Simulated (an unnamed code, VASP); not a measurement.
One calculation of Ni, two programs

```xyz
1
Lattice="2.1657 0.0000 0.0000 0.0000 2.1657 0.0000 0.0000 0.0000 2.1657" Properties=species:S:1:pos:R:3 pbc="T T T"
Ni    0.0000    0.0000    0.0000
```

Alike in both runs: task single point; functional LDA; k mesh 23 × 23 × 23; occupations fermi-dirac, width 0.05 eV; collinear spin.

|  | VASP | unnamed code |
| --- | --- | --- |
| version | VASP 6.6.1 | unnamed code |
| potentials or method | VASP PAW LDA potentials, release 64 (Ni), cutoff 520 eV | plane waves (420 eV) with PAW, scalar-relativistic |
| valence electrons in the cell | 10 | 18 |

|  | VASP | unnamed code | unnamed code less VASP |
| --- | --- | --- | --- |
| net moment per atom (μB) | 0.29 | 0.35 | +0.061 |
| size of the moment on the site where the two differ most (μB) | 0.28 | 0.35 | +0.065 |

LDA's correlation is that of Perdew and Zunger in VASP and of Perdew and Wang (1992) in the unnamed code. Site moments also hang on the region over which each program counts them. VASP's potentials hold 10 valence electrons a cell and the unnamed code's 18, so a difference there can come from the potentials and not from the codes.
